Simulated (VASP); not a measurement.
**Ti9O: single point with PBE**

The system is Ti9O, a slab with vacuum.

```
Ti O
1.0
     4.57935    0.00000    0.00000
    -2.28967    4.87318    0.00000
     0.00000    0.00000   20.80080
Ti O
9 1
Direct
  0.52595 0.05190 0.19230
  0.83114 0.66228 0.21077
  0.13633 0.27266 0.22923
  0.35709 0.71419 0.30310
  0.66408 0.32814 0.31936
  0.96974 0.93933 0.33783
  0.19053 0.38164 0.41151
  0.50111 0.00256 0.42546
  0.80265 0.60554 0.44714
  0.80265 0.35554 0.49621
```

```
Program             : VASP 6.6.1
Task                : single point
Functional          : PBE
Potentials or basis : VASP PAW PBE potentials, release 64 (Ti_sv, O)
Cutoff              : 520 eV
k mesh              : 7 × 6 × 1
Occupations         : gaussian, width 0.1 eV
Spin                : no spin polarisation
```

The largest force is 3.067 eV/Å and the band gap on the k mesh is zero (bands 57 and 58 overlap by 0.10 eV).

Forces in eV/Å, atoms in the order of the input:
```
Ti  -0.003  0.070  0.081
Ti   0.016 -0.310  0.420
Ti   0.036  0.126 -0.185
Ti   0.060  0.192 -0.264
Ti  -0.014 -0.057 -0.266
Ti  -0.060  0.077 -0.057
Ti  -0.663  0.056  0.604
Ti   0.198  0.775  0.899
Ti  -0.624  1.948 -1.344
O    1.053 -2.879  0.111
```

Levels at points of the mesh, in eV from the Fermi level:
```
           k point  band 55  band 56  band 57  band 58  band 59  band 60
(0.00, 0.00, 0.00)    -0.35    -0.05     0.09     0.26     0.36     0.47
(0.00, 0.50, 0.00)    -0.52    -0.37    -0.12     0.03     0.22     0.56
```

Wall time 23 min on 1 thread of Intel(R) Xeon(R) 6975P-C (Granite Rapids), on a shared host, peak memory 0.79 GiB.
